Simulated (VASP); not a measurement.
## TaN: single point with PBEsol

Crystal: TaN.

```
Ta N
1.0
     2.88918    0.00000    0.00000
    -1.44459    2.50210    0.00000
     0.00000    0.00000    5.86002
Ta N
2 2
Direct
  0.96722 0.00000 0.00000
  0.03278 0.00000 0.50000
  0.33333 0.66667 0.25000
  0.66667 0.33333 0.75000
```

This cell differs from its parent crystal: atoms displaced along a vibrational mode.

- Program: VASP 6.6.1
- Task: single point
- Functional: PBEsol
- Potentials or basis: VASP PAW PBE potentials, release 64 (Ta_sv_GW, N)
- Cutoff: 700 eV
- k mesh: 15 × 15 × 8
- Occupations: gaussian, width 0.15 eV
- Spin: no spin polarisation
- Dipole correction: no
- Further INCAR settings: ALGO = Normal; EDIFF = 1e-06; NBANDS = 26

The pressure is 1.6 GPa, the largest force is 1.373 eV/Å and the band gap on the k mesh is zero (bands 18 and 19 overlap by 0.92 eV).

Forces in eV/Å, atoms in the order of the input:
```
Ta   1.373  0.000  0.000
Ta  -1.373  0.000  0.000
N    0.000 -0.055  0.000
N    0.000  0.055  0.000
```

Stress tensor (GPa, compression positive):
```
1.48 0.00 0.00
0.00 0.84 0.00
0.00 0.00 2.47
```

Levels at points of the mesh, in eV from the Fermi level:
```csv
k point,band 16,band 17,band 18,band 19,band 20,band 21
"(0.00, 0.00, 0.00)",-2.13,-2.10,-0.29,-0.26,0.56,0.61
"(0.00, 0.00, 0.50)",-3.97,-0.68,-0.68,1.00,1.00,1.01
```

Wall time 11 min on 1 thread of Intel(R) Xeon(R) 6975P-C (Granite Rapids) (shared host), peak memory 0.58 GiB.

Caveat: the cell differs from its parent crystal (atoms displaced along a vibrational mode); the PAW data sets were made with another functional, which shifts forces and pressure a little; spin-orbit coupling is left out, which moves the levels of the heavy elements.
